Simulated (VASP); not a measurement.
# Br (P6_3/mmc) in VASP: a series of runs

Runs on Br. Level: PBEsol. Tasks: single point.

Everything below comes from runs of VASP 6.6.1. Logs are shortened: lines on timing, memory, paths and dates and some standing lists are left out, and cuts for length are marked.

## Step 1: The cell of the first run

Symmetry: P6_3/mmc, No. 194, hexagonal system. The conventional cell has a = 4.120 Å, b = 4.120 Å, c = 9.388 Å, α = 90.00°, β = 90.00°, γ = 120.00°. Within 3.1 Å of Br (site symmetry 3m) lie 1 Br at 2.33 Å.

## Step 2: Single point, PBEsol

Contents of INCAR:

```
SYSTEM = Br
PREC     = Accurate       ! precision mode
ENCUT    = 520            ! plane-wave cutoff, eV
EDIFF    = 1E-6           ! SCF threshold, eV
ISMEAR   = 0              ! smearing method
SIGMA    = 0.01           ! smearing width, eV
LREAL    = .FALSE.        ! projectors in reciprocal space
LASPH    = .TRUE.         ! aspherical terms in the spheres
NELM     = 100            ! most SCF steps
ALGO     = Normal         ! electronic algorithm
ISIF     = 2              ! what is computed and relaxed
LWAVE    = .FALSE.        ! write WAVECAR
LCHARG   = .FALSE.        ! write CHGCAR
GGA      = PS             ! functional
NBANDS   = 22             ! bands
```

Contents of KPOINTS:

```
Automatic mesh
0
G
  12 12 4
  0 0 0
```

Contents of POSCAR:

```
Br
1.0
    4.1195463932      0.0000000000      0.0000000000
   -2.0597731966      3.5676318285      0.0000000000
    0.0000000000      0.0000000000      9.3877468107
Br
4
Direct
    0.3333333333      0.6666666667      0.3741240624
    0.6666666667      0.3333333333      0.8741240624
    0.6666666667      0.3333333333      0.6258759376
    0.3333333333      0.6666666667      0.1258759376
```

Potentials or basis: VASP PAW PBE potentials, release 64 (Br).

Run with:

```sh
$ cat potpaw_PBE.64/Br/POTCAR > POTCAR
$ mpirun -np 1 vasp_std > vasp.out
```

OUTCAR:

```text
SYSTEM = Br
   PREC = Accurate
   ENCUT = 520
   EDIFF = 1E-6
   ISMEAR = 0
   LREAL = .FALSE.
   LASPH = .TRUE.
   NELM = 100
   ISIF = 2
   GGA = PS

 ion  position               nearest neighbor table
   1  0.333  0.667  0.374-   4 2.33
   2  0.667  0.333  0.874-   3 2.33
   3  0.667  0.333  0.626-   2 2.33
   4  0.333  0.667  0.126-   1 2.33

  LATTYP: Found a hexagonal cell.
 ALAT       =     4.1195463932
 C/A-ratio  =     2.2788302193

  Lattice vectors:

 A1 = (   4.1195463932,   0.0000000000,   0.0000000000)
 A2 = (  -2.0597731966,   3.5676318285,   0.0000000000)
 A3 = (   0.0000000000,   0.0000000000,   9.3877468107)

Analysis of symmetry for initial positions (statically):
=====================================================================
 Subroutine PRICEL returns:
 Original cell was already a primitive cell.

 Routine SETGRP: Setting up the symmetry group for a
 hexagonal supercell.

 Subroutine GETGRP returns: Found 24 space group operations
 (whereof 12 operations were pure point group operations)
 out of a pool of 24 trial point group operations.

The static configuration has the point symmetry D_3d.
 The point group associated with its full space group is D_6h.

Analysis of symmetry for dynamics (positions and initial velocities):
=====================================================================
 Subroutine PRICEL returns:
 Original cell was already a primitive cell.

 Routine SETGRP: Setting up the symmetry group for a
 hexagonal supercell.

 Subroutine GETGRP returns: Found 24 space group operations
 (whereof 12 operations were pure point group operations)
 out of a pool of 24 trial point group operations.

The dynamic configuration has the point symmetry D_3d.
 The point group associated with its full space group is D_6h.

 Subroutine INISYM returns: Found 24 space group operations
 (whereof 12 operations are pure point group operations),
 and found     1 'primitive' translations

----------------------------------------------------------------------------------------

                                     Primitive cell

  volume of cell :     137.9719

  direct lattice vectors                    reciprocal lattice vectors
     4.119546393  0.000000000  0.000000000     0.242745173  0.140148991  0.000000000
    -2.059773197  3.567631829  0.000000000     0.000000000  0.280297981  0.000000000
     0.000000000  0.000000000  9.387746811     0.000000000  0.000000000  0.106521833

  length of vectors
     4.119546393  4.119546393  9.387746811     0.280297981  0.280297981  0.106521833

  position of ions in fractional coordinates (direct lattice)
     0.333333333  0.666666667  0.374124062
     0.666666667  0.333333333  0.874124062
     0.666666667  0.333333333  0.625875938
     0.333333333  0.666666667  0.125875938

  ion indices of the primitive-cell ions
   primitive index   ion index
                 1           1
                 2           2
                 3           3
                 4           4

----------------------------------------------------------------------------------------

 KPOINTS: Automatic mesh

Automatic generation of k-mesh.
 Grid dimensions read from file:
 generate k-points for:   12   12    4

 Generating k-lattice:

  Cartesian coordinates                     Fractional coordinates (reciprocal lattice)
     0.020228764  0.011679083  0.000000000     0.083333333  0.000000000  0.000000000
     0.000000000  0.023358165  0.000000000     0.000000000  0.083333333  0.000000000
     0.000000000  0.000000000  0.026630458     0.000000000  0.000000000  0.250000000

  Length of vectors
     0.023358165  0.023358165  0.026630458

  Shift w.r.t. Gamma in fractional coordinates (k-lattice)
     0.000000000  0.000000000  0.000000000

 Subroutine IBZKPT returns following result:
 ===========================================

 Found     57 irreducible k-points:

 Following reciprocal coordinates:
            Coordinates               Weight
  0.000000  0.000000  0.000000      1.000000
  0.083333 -0.000000  0.000000      6.000000
  0.166667  0.000000  0.000000      6.000000
  0.250000 -0.000000  0.000000      6.000000
  0.333333  0.000000  0.000000      6.000000
  0.416667 -0.000000  0.000000      6.000000
[... 16 lines left out ...]
  0.250000 -0.000000  0.250000     12.000000
  0.333333  0.000000  0.250000     12.000000
 [... further k-points ...]
   k-points           NKPTS =     57   k-points in BZ     NKDIM =     57   number of bands    NBANDS=     22
   number of dos      NEDOS =    301   number of ions     NIONS =      4
   total plane-waves  NPLWV =  71680
   dimension x,y,z NGX =    32 NGY =   32 NGZ =   70
   dimension x,y,z NGXF=    64 NGYF=   64 NGZF=  140
   ions per type =               4
   NGX,Y,Z   is equivalent  to a cutoff of  12.91, 12.91, 12.40 a.u.
   NGXF,Y,Z  is equivalent  to a cutoff of  25.83, 25.83, 24.79 a.u.
 SYSTEM =  Br
   PREC   = accura    normal or accurate (medium, high low for compatibility)
   ISTART =      0    job   : 0-new  1-cont  2-samecut
   ICHARG =      2    charge: 1-file 2-atom 10-const
   ISPIN  =      1    spin polarized calculation?
   LNONCOLLINEAR =      F non collinear calculations
   LSORBIT =      F    spin-orbit coupling
   LASPH  =      T    aspherical Exc in radial PAW
   ENCUT  =  520.0 eV  38.22 Ry    6.18 a.u.   7.66  7.66 17.45*2*pi/ulx,y,z
   NELM   =    100;   NELMIN=  2; NELMDL= -5     # of ELM steps
   EDIFF  = 0.1E-05   stopping-criterion for ELM
   LREAL  =      F    real-space projection
   EDIFFG = 0.1E-04   stopping-criterion for IOM
   NSW    =      0    number of steps for IOM
   IBRION =     -1    ionic relax: 0-MD 1-quasi-New 2-CG
   NFREE  =      0    steps in history (QN), initial steepest desc. (CG)
   ISIF   =      2    stress and relaxation
   ISYM   =      2    0-nonsym 1-usesym 2-fastsym
   POTIM  = 0.5000    time-step for ionic-motion
   TEBEG  =    0.0;   TEEND  =   0.0 temperature during run
   PSTRESS=    0.0 pullay stress
   NELECT =      28.0000    total number of electrons
   NUPDOWN=      -1.0000    fix difference up-down
   EMIN   =  10.00;   EMAX   =-10.00  energy-range for DOS
   EFERMI =   0.00;   METHOD = LEGACY
   ISMEAR =     0;   SIGMA  =   0.01  broadening in eV -4-tet -1-fermi 0-gaus
   EFERMI_NEDOS =   21; number of points for ismear=-14 and -15
   IALGO  =     38    algorithm
   IMIX   =      4    mixing-type and parameters
     AMIX     =   0.40;   BMIX     =  1.00
     AMIX_MAG =   1.60;   BMIX_MAG =  1.00
  volume/ion in A,a.u.               =      34.49       232.77
  Fermi-wavevector in a.u.,A,eV,Ry     =   0.962049  1.818009 12.592716  0.925538
  Thomas-Fermi vector in A             =   2.091474
   LORBIT       =      0    0 simple, 1 ext, 2 COOP (PROOUT), +10 PAW based schemes
   GGA     = PS    functional components
   LHFCALC =     F    Hartree Fock is set to
   AEXX    =    0.0000 exact exchange contribution
   IVDW    =     0    specifies the selected vdW correction
   LEPSILON=     F    determine dielectric tensor
   LRPA    =     F    only Hartree local field effects (RPA)
 non-spin polarized calculation
 Gauss-broadening in eV      SIGMA  =   0.01
  energy-cutoff  :      520.00
  volume of cell :      137.97
 maximum number of plane-waves:      3766
 NGX is ok and might be reduce to    32

 number of electron      28.0000008 magnetization

 Free energy of the ion-electron system (eV)
  ---------------------------------------------------
  ext. energy  EPLUGINS =         0.00000000
  ---------------------------------------------------
  free energy    TOTEN  =        -6.97333664 eV

  energy without entropy =       -6.97333664  energy(sigma->0) =       -6.97333664

 E-fermi :   0.0070     XC(G=0):  -7.9512

 val. band max:       -0.0469225465   @ k =   0.2500  -0.0000   0.0000
 cond. band min:       0.2172300979   @ k =   0.0000   0.0000   0.0000
 fundamental gap:      0.2641526444
 Fermi energy:         0.0069618637

 k-point     1 :       0.0000    0.0000    0.0000
  band No.  band energies     occupation
      1     -16.2900      2.00000
      2     -15.8778      2.00000
      3     -13.9266      2.00000
      4     -12.9995      2.00000
      5      -5.8793      2.00000
      6      -3.9407      2.00000
[... 14 lines left out ...]
     21       8.9856      0.00000
     22       9.2598      0.00000

 k-point     2 :       0.0833   -0.0000    0.0000
  band No.  band energies     occupation
      1     -16.2750      2.00000
      2     -15.8745      2.00000
      3     -13.9049      2.00000
      4     -13.0040      2.00000
      5      -5.8569      2.00000
      6      -3.9944      2.00000
[... 14 lines left out ...]
     21       9.0380      0.00000
     22       9.1272      0.00000

 k-point     3 :       0.1667    0.0000    0.0000
  band No.  band energies     occupation
      1     -16.2327      2.00000
      2     -15.8664      2.00000
      3     -13.8427      2.00000
      4     -13.0189      2.00000
      5      -5.7924      2.00000
      6      -4.1501      2.00000
[... 14 lines left out ...]
     21       8.6490      0.00000
     22       9.5419      0.00000
[... 476 lines left out ...]
 k-point    23 :       0.2500   -0.0000    0.2500
  band No.  band energies     occupation
      1     -16.1321      2.00000
      2     -15.9139      2.00000
      3     -13.6416      2.00000
      4     -13.1487      2.00000
      5      -5.5019      2.00000
      6      -4.5473      2.00000
[... 14 lines left out ...]
     21       8.7624      0.00000
     22       9.1753      0.00000

 k-point    24 :       0.3333    0.0000    0.2500
  band No.  band energies     occupation
      1     -16.0693      2.00000
      2     -15.8992      2.00000
      3     -13.5553      2.00000
      4     -13.1717      2.00000
      5      -5.4145      2.00000
      6      -4.7202      2.00000
[... 14 lines left out ...]
     21       8.9387      0.00000
     22       9.1008      0.00000

 [... further k-points ...]

------------------------ aborting loop because EDIFF is reached ----------------------------------------

  FORCE on cell =-STRESS in cart. coord.  units (eV):
  Direction    XX          YY          ZZ          XY          YZ          ZX
  --------------------------------------------------------------------------------------
  -------------------------------------------------------------------------------------
  Total       -0.0215194     -0.0215194      0.0938453      0.0000000     -0.0000000      0.0000000
  in kB       -0.2498907     -0.2498907      1.0897633      0.0000000     -0.0000000      0.0000000
  external PRESSURE =       0.1966606 kB  Pullay stress =       0.0000000 kB

 VOLUME and BASIS-vectors are now :
 -----------------------------------------------------------------------------
  energy-cutoff  :      520.00
  volume of cell :      137.97
      direct lattice vectors                 reciprocal lattice vectors
     4.119546393  0.000000000  0.000000000     0.242745173  0.140148991  0.000000000
    -2.059773197  3.567631829  0.000000000     0.000000000  0.280297981  0.000000000
     0.000000000  0.000000000  9.387746811     0.000000000  0.000000000  0.106521833

 POSITION                                       TOTAL-FORCE (eV/Angst)
 -----------------------------------------------------------------------------------
     -0.00000      2.37842      3.51218        -0.000000     -0.000000      0.025992
      2.05977      1.18921      8.20606         0.000000      0.000000      0.025992
      2.05977      1.18921      5.87556         0.000000      0.000000     -0.025992
     -0.00000      2.37842      1.18169        -0.000000     -0.000000     -0.025992
 -----------------------------------------------------------------------------------
    total drift:                                0.000000     -0.000000      0.000000

  FREE ENERGIE OF THE ION-ELECTRON SYSTEM (eV)
  ---------------------------------------------------
  free  energy   TOTEN  =        -6.9733366352 eV

  energy  without entropy=       -6.9733366352  energy(sigma->0) =       -6.97333664
```

Run time: 65 s. Hardware: 1 thread of AMD EPYC 9R45 (Zen 5), shared host; peak memory 0.27 GiB.

What came out:

```
Free energy            : -6.9733 eV
Pressure               : 0.0 GPa
Largest force          : 0.026 eV/Å
Band gap on the k mesh : 0.26 eV (least direct gap 0.31 eV)
```

Forces on the atoms (eV/Å):
```
Br   0.000  0.000  0.026
Br   0.000  0.000  0.026
Br   0.000  0.000 -0.026
Br   0.000  0.000 -0.026
```

Caveat: this functional lacks dispersion, which holds the molecules together, so the pressure and a relaxed volume are unreliable; the PAW data sets were made with another functional, which shifts forces and pressure a little. A k mesh can miss the band edges.

## Step 3: Single point, PBEsol

Contents of INCAR:

```
SYSTEM = Br
PREC     = Accurate       ! precision mode
ENCUT    = 500            ! plane-wave cutoff, eV
EDIFF    = 1E-6           ! SCF threshold, eV
ISMEAR   = 0              ! smearing method
SIGMA    = 0.1            ! smearing width, eV
LREAL    = .FALSE.        ! projectors in reciprocal space
LASPH    = .TRUE.         ! aspherical terms in the spheres
NELM     = 120            ! most SCF steps
ALGO     = Normal         ! electronic algorithm
ISIF     = 2              ! what is computed and relaxed
LWAVE    = .FALSE.        ! write WAVECAR
LCHARG   = .TRUE.         ! write CHGCAR
GGA      = PS             ! functional
LELF     = .TRUE.         ! ELF
LVHAR    = .TRUE.       
NBANDS   = 14             ! bands
GGA_COMPAT= .FALSE.
```

Contents of KPOINTS:

```
Automatic mesh
0
G
  6 6 4
  0 0 0
```

Contents of POSCAR:

```
Br
1.0
    3.8131146326      0.0000000000      0.0000000000
   -1.9065573163      3.3022541394      0.0000000000
    0.0000000000      0.0000000000      4.1848419112
Br
2
Direct
    0.3333333333      0.6666666667      0.2500000000
    0.6666666667      0.3333333333      0.7500000000
```

Potentials or basis: VASP PAW PBE potentials, release 64 (Br).

Run with:

```sh
$ cat potpaw_PBE.64/Br/POTCAR > POTCAR
$ mpirun -np 1 vasp_std > vasp.out
```

Wall time 17 s (1 thread of Intel Xeon 8481C, shared host); peak memory 0.15 GiB.

The run converged. Its results:

```
Free energy            : -2.8489 eV
Pressure               : -0.2 GPa
Band gap on the k mesh : zero (bands 7 and 8 overlap by 2.24 eV)
```

Stress tensor (GPa, compression positive):
```
-0.09  0.00  0.00
 0.00 -0.09  0.00
 0.00  0.00 -0.36
```

Levels at points of the mesh, in eV from the Fermi level:
| k point | band 3 | band 4 | band 5 | band 6 | band 7 | band 8 | band 9 | band 10 | band 11 | band 12 |
| --- | --- | --- | --- | --- | --- | --- | --- | --- | --- | --- |
| (0.00, 0.00, 0.00) | -4.53 | -2.34 | -2.34 | -0.26 | -0.26 | 1.03 | 5.68 | 6.61 | 10.28 | 10.28 |
| (0.50, 0.00, 0.00) | -4.08 | -3.36 | -2.98 | -1.80 | -1.36 | 0.31 | 5.69 | 9.75 | 9.93 | 10.21 |
| (0.00, 0.00, 0.50) | -2.26 | -2.26 | -1.30 | -1.30 | -1.30 | -1.30 | 8.68 | 8.68 | 9.26 | 9.26 |
| (0.50, 0.00, 0.50) | -5.14 | -5.14 | -1.88 | -1.88 | 0.04 | 0.04 | 8.05 | 8.05 | 12.49 | 12.49 |

Caveat: the k points lie up to 0.38 Å⁻¹ apart, too coarse for converged energies and pressures of a metal; the PAW data sets were made with another functional, which shifts forces and pressure a little.

## Step 4: Single point, PBEsol

Contents of INCAR:

```
SYSTEM = Br
ALGO = Normal ; EDIFF = 1E-6
ENCUT = 500 ; GGA = PS
GGA_COMPAT = .FALSE. ; ISIF = 2
ISMEAR = 0 ; LASPH = .TRUE.
LCHARG = .FALSE. ; LREAL = .FALSE.
LWAVE = .FALSE. ; NBANDS = 14
NELM = 120 ; PREC = Accurate
SIGMA = 0.1
```

Contents of KPOINTS:

```
k-points
0
G
  6 6 4
  0 0 0
```

Contents of POSCAR:

```
Br
1.0
    3.6634720995      0.0000000000      0.0000000000
   -1.8317360498      3.1726599042      0.0000000000
    0.0000000000      0.0000000000      5.9460092332
Br
2
Direct
    0.3333333333      0.6666666667      0.2500000000
    0.6666666667      0.3333333333      0.7500000000
```

Run with:

```sh
$ cat potpaw_PBE.64/Br/POTCAR > POTCAR
$ mpirun -np 1 vasp_std > vasp.out
```

It took 23 s on 1 thread of Intel Xeon 8481C, shared host; peak memory 0.18 GiB.

The run converged. Its results:

```yaml
Free_energy: -2.0039 eV
Pressure: -5.2 GPa
Band_gap_on_the_k_mesh: zero (bands 7 and 8 overlap by 1.38 eV)
```

Stress tensor (GPa, compression positive):
```
-5.16  0.00  0.00
 0.00 -5.16  0.00
 0.00  0.00 -5.24
```

Levels at points of the mesh, in eV from the Fermi level:
| k point | band 4 | band 5 | band 6 | band 7 | band 8 | band 9 | band 10 | band 11 |
| --- | --- | --- | --- | --- | --- | --- | --- | --- |
| (0.00, 0.00, 0.00) | 0.12 | 0.12 | 0.53 | 0.53 | 0.56 | 6.66 | 8.14 | 12.11 |
| (0.50, 0.00, 0.00) | -2.00 | -1.44 | -0.67 | -0.39 | 0.15 | 8.02 | 8.63 | 8.98 |
| (0.00, 0.00, 0.50) | -1.43 | 0.32 | 0.32 | 0.32 | 0.32 | 8.31 | 8.31 | 11.53 |
| (0.50, 0.00, 0.50) | -2.71 | -0.33 | -0.33 | -0.29 | -0.29 | 7.98 | 7.98 | 9.80 |

Caveat: the cell stands under tension; the PAW data sets were made with another functional, which shifts forces and pressure a little; this functional lacks dispersion, which binds layers or chains, so the pressure and a relaxed spacing across them are unreliable.

## Step 5: The runs side by side

```csv
cell,k mesh,cutoff (eV),smearing,gap on the mesh (eV),pressure (GPa)
"a = 4.120, b = 4.120, c = 9.388 Å, angles 90.0, 90.0, 120.0°, 4 atoms, atomic positions A",12 × 12 × 4,520,gaussian 0.01 eV,0.26,0.0
"a = 3.813, b = 3.813, c = 4.185 Å, angles 90.0, 90.0, 120.0°, 2 atoms, atomic positions B",6 × 6 × 4,500,gaussian 0.1 eV,none,-0.2
"a = 3.663, b = 3.663, c = 5.946 Å, angles 90.0, 90.0, 120.0°, 2 atoms, atomic positions B",6 × 6 × 4,500,gaussian 0.1 eV,none,-5.2
```

Alike in all rows: task single point; level PBEsol; potentials or basis VASP PAW PBE potentials, release 64 (Br); no spin polarisation.

Caveats: some runs use coarse meshes; the PAW data sets were made with another functional, which shifts forces and pressure a little; this functional lacks dispersion, which holds the molecules together, so the pressure and a relaxed volume are unreliable (at least some runs); the cell stands under tension (at least some runs); this functional lacks dispersion, which binds layers or chains, so the pressure and a relaxed spacing across them are unreliable (at least some runs).

Total energies depend on the potentials used, so only differences within one code and one set of settings carry meaning.

The gap in the log of VASP goes by the Fermi energy; the results here count the filled bands.